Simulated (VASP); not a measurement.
Ga2SbAs: relaxation of cell and atoms with PBE

Ga2SbAs:

```
CELL_PARAMETERS angstrom
4.22018 0.00000 0.00000
-2.11009 3.65479 0.00000
0.00000 0.00000 6.96676
ATOMIC_POSITIONS crystal
Ga 0.00000 0.00000 0.48571
Ga 0.66667 0.33333 0.01641
Sb 0.00000 0.00000 0.87332
As 0.66667 0.33333 0.37435
```

```json
{
 "Program": "VASP 6.6.1",
 "Task": "relaxation of cell and atoms",
 "Functional": "PBE",
 "Potentials or basis": "VASP PAW PBE potentials, release 64 (Ga_d, Sb, As)",
 "Cutoff": "500 eV",
 "k mesh": "12 × 12 × 6",
 "Occupations": "gaussian, width 0.1 eV",
 "Spin": "no spin polarisation",
 "Dipole correction": "no",
 "Further INCAR settings": "ALGO = Normal; EDIFF = 1e-07; IBRION = 2; EDIFFG = -0.005; NSW = 100; ISIF = 3"
}
```

* Relaxed volume: 26.89 Å³/atom
* Relaxed cell: a = 4.223 Å, b = 4.223 Å, c = 6.966 Å, α = 90.00°, β = 90.00°, γ = 120.00°
* Space group after relaxing (to 0.1 Å): P3m1 (No. 156)
* Energy gained by relaxing: 0.1 meV/atom
* Ionic steps: 6
* Pressure after relaxing: 0.0 GPa
* Band gap on the k mesh: zero (bands 18 and 19 overlap by 0.09 eV)

Forces in eV/Å, atoms in the order of the input:
```
Ga   0.000  0.000  0.001
Ga   0.000  0.000  0.000
Sb   0.000  0.000  0.002
As   0.000  0.000 -0.003
```

The path:
| step | energy change (eV) | largest force (eV/Å) | pressure (GPa) | volume (Å³) |
| --- | --- | --- | --- | --- |
| 1 | 0.0000 | 0.0937 | 0.04 | 107.45 |
| 2 | -0.0004 | 0.0361 | -0.01 | 107.56 |
| 3 | -0.0005 | 0.0295 | -0.03 | 107.61 |
| 4 | -0.0006 | 0.0067 | 0.01 | 107.56 |
| 5 | -0.0006 | 0.0065 | 0.00 | 107.56 |
| 6 | -0.0006 | 0.0028 | -0.01 | 107.57 |

Final structure:
```xyz
4
Lattice="4.2226 0.0000 0.0000 -2.1113 3.6569 0.0000 0.0000 0.0000 6.9660" Properties=species:S:1:pos:R:3 pbc="T T T"
Ga    0.0000    0.0000    3.3891
Ga    2.1113    1.2190    0.1055
Sb    0.0000    0.0000    6.0865
As    2.1113    1.2190    2.6081
```

Levels at points of the mesh, in eV from the Fermi level:
```tsv
k point	band 15	band 16	band 17	band 18	band 19	band 20	band 21	band 22
(0.00, 0.00, 0.00)	-1.51	-0.86	-0.40	0.05	0.05	0.72	2.82	2.82
(0.50, 0.00, 0.00)	-3.94	-2.75	-2.40	-1.22	0.82	1.72	3.36	3.90
(0.00, 0.00, 0.50)	-1.32	-1.32	-0.34	-0.34	0.13	1.51	3.53	3.53
(0.50, 0.00, 0.50)	-2.44	-2.42	-2.08	-1.76	0.62	0.93	2.33	2.57
```

It took 15 min on 1 thread of Oxide Virtual Turin-like Processor, with other jobs on the host, peak memory 0.36 GiB.

Caveat: semilocal functionals underestimate gaps, and a narrow one can read as zero; spin-orbit coupling is left out, which moves the levels of the heavy elements.
